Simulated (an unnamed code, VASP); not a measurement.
# MgO: VASP beside the unnamed code

The input INCAR:

```
SYSTEM = MgO
  PREC = Accurate
  ENCUT = 520
  EDIFF = 1E-6
  ISMEAR = 0
  SIGMA = 0.02
  LREAL = .False.
  LASPH = .True.
  NELM = 120
  ALGO = Normal
  ISIF = 2
  LWAVE = .False.
  LCHARG = .False.
  LDIPOL = .True.
  IDIPOL = 3
  DIPOL = 0.5 0.5 0.500
  GGA = CA
  NBANDS = 11
  GGA_COMPAT = .False.
  NELMDL = -8
```

Contents of KPOINTS:

```
Automatic mesh
0
Gamma
  9 9 1
  0 0 0
```

File POSCAR:

```
MgO
1.0
    3.3750000000      0.0000000000      0.0000000000
   -1.6875000000      2.9228357378      0.0000000000
    0.0000000000      0.0000000000     28.0000000000
Mg O
1 1
Direct
    0.3333333333      0.6666666667      0.5127500000
    0.6666666667      0.3333333333      0.4872500000
```

Input for the unnamed code:

```yaml
crystal:
  lattice:
    - [3.375, 0.0, 0.0]
    - [-1.6875, 2.9228357378, 0.0]
    - [0.0, 0.0, 28.0]
  atoms:
    - { symbol: Mg, position: [0.3333333333, 0.6666666667, 0.51275] }
    - { symbol: O, position: [0.6666666667, 0.3333333333, 0.48725] }
  periodic: [true, true, false]
basis:
  ecutwfc: 420
kpoints:
  mp_grid: { grid: [9, 9, 1] }
hamiltonian:
  xc: lda
scf:
  occupations: { method: gaussian, width: 0.02 }
output:
  forces: true
  stress: true
  eigenvalues: true
```

Alike in both runs: task single point; functional LDA; k mesh 9 × 9 × 1; occupations gaussian, width 0.02 eV; no spin polarisation.

|  | VASP | unnamed code |
| --- | --- | --- |
| version | VASP 6.6.1 | unnamed code |
| potentials or method | VASP PAW LDA potentials, release 64 (Mg, O), cutoff 520 eV | scalar-relativistic, plane waves, PAW |
| valence electrons in the cell | 8 | 16 |

```tsv
	VASP	unnamed code	unnamed code less VASP
gap on the k mesh at the Fermi level (eV)	1.21	1.23	+0.018
least direct gap on the mesh (eV)	1.21	1.23	+0.018
rms of the force components (eV/Å)	2.169	2.145	-0.0233
```

LDA's correlation is that of Perdew and Zunger in VASP and of Perdew and Wang (1992) in the unnamed code. Atom by atom the forces differ by 0.023 eV/Å (rms over components). VASP's potentials hold 8 valence electrons a cell and the unnamed code's 16, so a difference there can come from the potentials and not from the codes.

Run times:

|  | VASP | unnamed code |
| --- | --- | --- |
| wall time | not given | 0.7 s |
| run on | 1 core | 4 threads |
| processor | Intel Xeon 6975P-C (Granite Rapids) | Intel Xeon 6975P-C (Granite Rapids) |
| launch command | `mpirun -np 1 vasp_std > vasp.out` | `dft run input.yaml --threads 4 --pin off --max-ram 12288MiB --backend cpu --events-out ev --progress --plain --runs-dir out` |

Each run was timed once on a host shared with other jobs, which can slow it. A run may also have computed things that aren't shown. The unnamed code was a development build. These times show the scale of the cost.
